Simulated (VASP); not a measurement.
Wanted: the native input for a VASP 6.6.1 run.

```
Task                   : single point
Functional             : PBEsol
Potentials or basis    : VASP PAW PBE potentials, release 64 (Mg_sv, O)
Cutoff                 : 620 eV
k mesh                 : 2 × 2 × 2
Occupations            : fermi-dirac, width 0.05 eV
Spin                   : collinear spin, zero start
Starting moments       : [0.0, 0.0, 0.0, 0.0, 0.0, 0.0, 0.0, 0.0, 0.0, 0.0, 0.0, 0.0, 0.0, 0.0, 0.0, 0.0, 0.0] μB
Dipole correction      : no
Further INCAR settings : LREAL = Auto; ALGO = Normal; EDIFF = 1e-06; NBANDS = 85
```

The structure of Mg8O9 (a cell with a defect) lies in POSCAR:

```
Mg8O9
1.0
    0.0000000000      4.1948000000      4.1948000000
    4.1948000000      0.0000000000      4.1948000000
    4.1948000000      4.1948000000      0.0000000000
Mg O
8 9
Direct
    0.0008582054     -0.0162582245      0.0142080671
    0.0288690760     -0.0045770955      0.4912749118
    0.0289525126      0.4607728616      0.0258772766
   -0.0066749309      0.4912510728      0.5216935253
    0.5196195289     -0.0351149042     -0.0045770955
    0.4841470392     -0.0044817393      0.4911795556
    0.4840636026      0.4607251836      0.0258772766
    0.5121340708      0.4725135883      0.5028845237
    0.2564722990      0.2280561648      0.2585939735
    0.2565199771      0.2281038429      0.7585462954
    0.2564961381      0.7280800038      0.2585462954
    0.2565438162      0.7281038429      0.7585462954
    0.7565080576      0.2280680843      0.2586058930
    0.7564603795      0.2280680843      0.7585582149
    0.7565080576      0.7281157624      0.2585343759
    0.7566987699      0.8467388195      0.6395298942
    0.7563531038      0.6091947173      0.8777176504
```

One way to write it, as run:

INCAR

```
PREC = Accurate ; ENCUT = 620
EDIFF = 1E-6 ; ISMEAR = -1
SIGMA = 0.05 ; LREAL = Auto
LASPH = True ; NELM = 200
ALGO = Normal ; ISIF = 2
LWAVE = False ; LCHARG = False
ISPIN = 2 ; MAGMOM = 0 0 0 0 0 0 0 0 0 0 0 0 0 0 0 0 0
LORBIT = 11 ; GGA = PS
NBANDS = 85 ; GGA_COMPAT = False
```

KPOINTS

```
regular mesh
0
Gamma
  2 2 2
```

Potentials or basis: VASP PAW PBE potentials, release 64 (Mg_sv, O).

Launch:

```console
$ cat potpaw_PBE.64/Mg_sv/POTCAR potpaw_PBE.64/O/POTCAR > POTCAR
$ mpirun -np 1 vasp_std > vasp.out
```

Results of the run:

| Property | Result |
| --- | --- |
| Pressure | 18.0 GPa |
| Largest force | 0.285 eV/Å |
| Band gap on the k mesh | 3.93 eV |
| Net moment | 0.00 μB per cell |
| Valence electrons inside the program's atomic spheres | Mg 8.13, 8.17, 8.12 (each value once); O 5.16, 5.09, 5.08, 5.10, 5.13 (each value once) |

Caveat: the k points lie up to 0.65 Å⁻¹ apart; the PAW data sets were made with another functional, which shifts forces and pressure a little.

Wall time 17 min on 1 thread of Intel(R) Xeon(R) Platinum 8375C CPU @ 2.90GHz (Ice Lake), on a shared host, peak memory 0.46 GiB.
